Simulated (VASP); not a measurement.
CuO, 4 atoms in the cell. Symmetry: C2/c, No. 15, monoclinic system. Conventional cell: a = 4.684 Å, b = 3.423 Å, c = 5.129 Å, α = 90.00°, β = 99.54°, γ = 90.00°. Cu (site symmetry -1) has 4 O at 1.95 to 1.96 Å within 2.6 Å. O (site symmetry 2) has 6 Cu at 1.95 to 2.78 Å and 6 O at 2.62 to 2.90 Å within 3.0 Å. 

```yaml
Program: VASP 6.6.1
Task: single point
Functional: PBE
Potentials_or_basis: VASP PAW PBE potentials, release 64 (Cu_sv_GW, O)
Cutoff: 820 eV
k_mesh: 10 × 10 × 5
Occupations: gaussian, width 0.026 eV
Spin: no spin polarisation
Dipole_correction: no
Further_INCAR_settings: ALGO = Normal; EDIFF = 1e-06; NBANDS = 33
```

Potentials or basis: VASP PAW PBE potentials, release 64 (Cu_sv_GW, O).

Launch:

```console
$ cat potpaw_PBE.64/Cu_sv_GW/POTCAR potpaw_PBE.64/O/POTCAR > POTCAR
$ mpirun -np 1 vasp_std > vasp.out
```

Hardware: 1 thread of Intel(R) Xeon(R) Platinum 8259CL CPU @ 2.50GHz (Skylake/Cascade Lake) (shared host).

**Question.** How long does it take, and how much memory?

**Answer.** Wall time 8.6 min on 1 thread of Intel(R) Xeon(R) Platinum 8259CL CPU @ 2.50GHz (Skylake/Cascade Lake), with other jobs on the host, peak memory 0.46 GiB. Counts: scf iterations 14, k points 141.
